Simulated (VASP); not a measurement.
Set up this calculation in VASP 6.6.1, as the native input.

| Item | Value |
| --- | --- |
| Task | single point |
| Functional | HSE06 |
| Potentials or basis | VASP PAW PBE potentials, release 64 (Te, Sn_d) |
| Cutoff | 520 eV |
| k mesh | 4 × 4 × 4 |
| Occupations | fermi-dirac, width 0.05 eV |
| Spin | no spin polarisation |
| Dipole correction | no |
| Grid for exact exchange (PRECFOCK) | Normal |
| Further INCAR settings | ALGO = Normal; EDIFF = 1e-06; NBANDS = 17 |
| Share of exact exchange | 0.25 |
| Screening parameter | 0.2079 1/Å |

SnTe:

```
CELL_PARAMETERS angstrom
0.00000 3.10827 3.10827
3.10827 0.00000 3.10827
3.10827 3.10827 0.00000
ATOMIC_POSITIONS crystal
Te 0.50000 0.50000 0.50000
Sn 0.00000 0.00000 0.00000
```

These files were run (other wordings do the same):

POSCAR

```
SnTe
1.0
    0.0000000000      3.1082657258      3.1082657258
    3.1082657258      0.0000000000      3.1082657258
    3.1082657258      3.1082657258      0.0000000000
Te Sn
1 1
Direct
    0.5000000000      0.5000000000      0.5000000000
    0.0000000000      0.0000000000      0.0000000000
```

INCAR.step1

```
  ALGO = Normal
  EDIFF = 1E-5
  ENCUT = 520
  GGA = PE
  ISIF = 2
  ISMEAR = -1
  LASPH = T
  LCHARG = F
  LREAL = F
  LWAVE = T
  NBANDS = 17
  NELM = 60
  PREC = Accurate
  SIGMA = 0.05
```

INCAR.step2

```
  ALGO = Normal
  EDIFF = 1E-6
  ENCUT = 520
  GGA = PE
  HFSCREEN = 0.2079
  ISIF = 2
  ISMEAR = -1
  ISTART = 1
  LASPH = T
  LCHARG = F
  LHFCALC = T
  LREAL = F
  LWAVE = F
  NBANDS = 17
  NELM = 60
  PREC = Accurate
  PRECFOCK = Normal
  SIGMA = 0.05
```

KPOINTS

```
k-points
0
Gamma
  4 4 4
```

Potentials or basis: VASP PAW PBE potentials, release 64 (Te, Sn_d).

Launch:

```sh
$ cat potpaw_PBE.64/Te/POTCAR potpaw_PBE.64/Sn_d/POTCAR > POTCAR
$ cp INCAR.step1 INCAR
$ mpirun -np 1 vasp_std > vasp.out
$ cp INCAR.step2 INCAR
$ mpirun -np 1 vasp_std > vasp.out
```

Results of the run:

| Property | Result |
| --- | --- |
| Pressure | 2.3 GPa |
| Band gap on the k mesh | 0.21 eV |

Caveat: the k points lie up to 0.44 Å⁻¹ apart; the PAW data sets were made with another functional, which shifts forces and pressure a little; spin-orbit coupling is left out, which moves the levels of the heavy elements.

It took 19 min on 1 thread of Intel(R) Xeon(R) Platinum 8488C (Sapphire Rapids), with other jobs on the host, peak memory 0.32 GiB.
